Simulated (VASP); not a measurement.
A run of VASP 6.6.1 is set up as follows.

Contents of INCAR:

```
SYSTEM = Be2CdTe3
PREC = Accurate ; ENCUT = 600
EDIFF = 1E-6 ; ISMEAR = 0
SIGMA = 0.2 ; LREAL = .FALSE.
LASPH = .TRUE. ; NELM = 120
ALGO = Normal ; ISIF = 2
LWAVE = .FALSE. ; LCHARG = .FALSE.
GGA = PE ; NBANDS = 26
GGA_COMPAT = .FALSE.
```

KPOINTS

```
regular mesh
0
G
  4 4 3
  0 0 0
```

Contents of POSCAR:

```
Be2CdTe3
1.0
    4.6559094843      0.0000000000      0.0000000000
    0.0000000000      4.6559094843      0.0000000000
    0.0000000000      0.0000000000      7.0218586190
Be Cd Te
2 1 3
Direct
    0.5000000000      0.0000000000      0.1655812637
    0.0000000000      0.5000000000      0.8344187363
    0.5000000000      0.5000000000      0.0000000000
    0.0000000000      0.0000000000      0.0000000000
    0.5000000000      0.0000000000      0.4983576914
    0.0000000000      0.5000000000      0.5016423086
```

Potentials or basis: VASP PAW PBE potentials, release 64 (Be, Cd, Te).

Launch:

```console
$ cat potpaw_PBE.64/Be/POTCAR potpaw_PBE.64/Cd/POTCAR potpaw_PBE.64/Te/POTCAR > POTCAR
$ mpirun -np 1 vasp_std > vasp.out
```

Question: Predict the largest force.

Answer: 0.019 eV/Å.

Question: What does it give for the band gap on the k mesh?

Answer: Zero (bands 17 and 18 overlap by 1.43 eV).

Forces in eV/Å, atoms in the order of the input:
```
Be   0.000  0.000  0.019
Be   0.000  0.000 -0.019
Cd   0.000  0.000  0.000
Te   0.000  0.000  0.000
Te   0.000  0.000  0.003
Te   0.000  0.000 -0.003
```

Caveat: spin-orbit coupling is left out, which moves the levels of the heavy elements.

Run time: the PBE single point behind this (6 atoms in its input) took 70 s on one MPI rank of Intel Xeon (Emerald Rapids). The host was shared with other jobs.
